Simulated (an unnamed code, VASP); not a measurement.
Two plane-wave programs on SnP4

```
CELL_PARAMETERS angstrom
4.97814 0.00000 0.00000
0.00000 4.97814 0.00000
0.00000 0.00000 4.97814
ATOMIC_POSITIONS crystal
Sn 0.50000 0.50000 0.50000
P 0.00000 0.50000 0.50000
P 0.50000 0.00000 0.50000
P 0.50000 0.50000 0.00000
P 0.00000 0.00000 0.00000
```

Alike in both runs: functional PBE; k mesh 8 × 8 × 8; occupations gaussian, width 0.1 eV; no spin polarisation.

The unnamed code relaxed the structure, and its values are those at the end. VASP's run is a single point on that final structure, the one shown.

|  | VASP | unnamed code |
| --- | --- | --- |
| version | VASP 6.6.1 | unnamed code |
| potentials or method | VASP PAW PBE potentials, release 64 (Sn_d, P) | scalar-relativistic, plane waves, PAW |
| plane-wave cutoff (eV) | 520 | 420 |
| valence electrons in the cell | 34 | 34 |

|  | VASP | unnamed code | unnamed code less VASP |
| --- | --- | --- | --- |
| gap on the k mesh at the Fermi level (eV) | none | none | - |
| pressure (GPa) | 0.0 | 0.0 | +0.07 |

A gap of «none» marks a metal or a gap that the smearing closes.

Time and hardware:

|  | unnamed code | VASP |
| --- | --- | --- |
| wall time | 48 s | not given |
| run on | 1 thread | 1 core |
| processor | Intel Xeon at 2.5 GHz (Skylake/Cascade Lake) | Intel Xeon 6975P-C (Granite Rapids) |
| launch command | `dft run input.yaml --threads 1 --pin off --max-ram 2560MiB --backend cpu --events-out ev --progress --plain --runs-dir out` | `mpirun -np 1 vasp_std > vasp.out` |

Each time is that of a single run on a shared host, so it is rough. The unnamed code's time covers its whole relaxation, of 3 steps. The unnamed code was a development build.
